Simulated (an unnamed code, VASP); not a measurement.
# MgO in VASP and in the unnamed code

```xyz
2
Lattice="0.0000 2.0816 2.0816 2.0816 0.0000 2.0816 2.0816 2.0816 0.0000" Properties=species:S:1:pos:R:3 pbc="T T T"
Mg    0.0000    0.0000    0.0000
O     2.0816    2.0816    2.0816
```

Alike in both runs: functional LDA; k mesh 8 × 8 × 8; occupations gaussian, width 0.1 eV; no spin polarisation.

The unnamed code relaxed the structure, and its values are those at the end. VASP's run is a single point on that final structure, the one shown.

|  | VASP | unnamed code |
| --- | --- | --- |
| version | VASP 6.6.1 | unnamed code |
| potentials or method | VASP PAW LDA potentials, release 64 (Mg, O), cutoff 520 eV | scalar-relativistic, plane waves, PAW |
| valence electrons in the cell | 8 | 16 |

```csv
,VASP,unnamed code,unnamed code less VASP
gap on the k mesh at the Fermi level (eV),5.00,5.01,+0.005
least direct gap on the mesh (eV),5.00,5.01,+0.005
pressure (GPa),-2.2,-0.3,+1.86
```

LDA's correlation is that of Perdew and Zunger in VASP and of Perdew and Wang (1992) in the unnamed code. VASP's potentials hold 8 valence electrons a cell and the unnamed code's 16, so a difference there can come from the potentials and not from the codes.

Time and hardware:

|  | VASP | unnamed code |
| --- | --- | --- |
| wall time | not given | 1.6 s |
| run on | 1 core | 3 threads |
| processor | Intel Xeon 8259CL | Intel Xeon at 2.3 GHz |
| launch command | `mpirun -np 1 vasp_std > vasp.out` | `dft run input.yaml --threads 3 --pin off --max-ram 6144MiB --backend cpu --events-out ev --progress --plain --runs-dir out` |

Each time is that of a single run on a host shared with other jobs, which can slow it. The unnamed code's time covers its whole relaxation, of 5 steps. The unnamed code was a development build. These times show the scale of the cost.
